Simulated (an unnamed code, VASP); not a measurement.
Given: the input of a run of the unnamed code on FePt.

File input.yaml:

```yaml
crystal:
  lattice:
    - [2.7235, 0.0, 0.0]
    - [0.0, 2.7235, 0.0]
    - [0.0, 0.0, 3.72]
  atoms:
    - { symbol: Pt, position: [0.5, 0.5, 0.5] }
    - { symbol: Fe, position: [0.0, 0.0, 0.0], spin: 3.0 }
hamiltonian:
  xc: pbe
  pseudopotentials: { kind: paw }
  dispersion: d4
magnetization:
  spin_polarized: true
kpoints:
  mp_grid: { grid: [10, 10, 7] }
scf:
  occupations: { method: fermi_dirac, width: 0.05 }
output:
  forces: true
  stress: true
relax:
  f_tol: 0.01
  max_steps: 40
  cell: { stress_tol: 0.05 }
```

Potentials or basis: unnamed-code PAW.

The run is started by

```bash
$ dft run input.yaml --threads 2 --pin off --max-ram 5632MiB --backend cpu --events-out ev --progress --plain --runs-dir out
```

Set up the same calculation for VASP 6.6.1. Potentials there: VASP PAW PBE potentials, release 64 (Pt, Fe).

As run (the cutoff follows the program's own potentials):

The input INCAR:

```
ALGO = Normal
EDIFF = 1E-7
EDIFFG = -0.01
ENCUT = 600
GGA = PE
GGA_COMPAT = F
IBRION = 2
ISIF = 3
ISMEAR = -1
ISPIN = 2
IVDW = 13
LASPH = T
LCHARG = F
LMAXMIX = 4
LORBIT = 11
LREAL = F
LWAVE = F
MAGMOM = 0 3
NELM = 200
NELMIN = 4
NSW = 60
PREC = Accurate
SIGMA = 0.05
```

Contents of KPOINTS:

```
k-points
0
Gamma
  10 10 7
```

POSCAR

```
FePt
1.0
    2.7235000000      0.0000000000      0.0000000000
    0.0000000000      2.7235000000      0.0000000000
    0.0000000000      0.0000000000      3.7200000000
Pt Fe
1 1
Direct
    0.5000000000      0.5000000000      0.5000000000
    0.0000000000      0.0000000000      0.0000000000
```

Potentials or basis: VASP PAW PBE potentials, release 64 (Pt, Fe).

Run with:

```console
$ cat potpaw_PBE.64/Pt/POTCAR potpaw_PBE.64/Fe/POTCAR > POTCAR
$ mpirun -np 1 vasp_std > vasp.out
```

Both were run:

|  | VASP | unnamed code | unnamed code less VASP |
| --- | --- | --- | --- |
| net moment per atom (μB) | 1.62 | 1.63 | +0.005 |
| size of the moment on the site where the two differ most (μB) | 0.33 | 0.39 | +0.060 |
| relaxed volume (Å³/atom) | 13.62 | 13.65 | +0.028 |
| relaxed length of the cell vector where the two differ most in proportion (Å) | 2.709 | 2.711 | +0.0026 |

Site moments also hang on the region over which each program counts them. VASP's potentials hold 18 valence electrons a cell and the unnamed code's 34, so a difference there can come from the potentials and not from the codes.

Spin-orbit coupling is off throughout. Noted on the unnamed code's run: the plane-wave basis is chosen anew once the cell has moved, so the energies of steps on either side of that aren't comparable.

Run times:

- unnamed code: 30 s of wall time on 2 threads of an Intel Xeon at 2.5 GHz (Skylake/Cascade Lake), started by `dft run input.yaml --threads 2 --pin off --max-ram 5632MiB --backend cpu --events-out ev --progress --plain --runs-dir out`.

Each run was timed once on a host shared with other jobs, which can slow it. The unnamed code's time covers its whole relaxation, of 4 steps. The unnamed code was a development build.
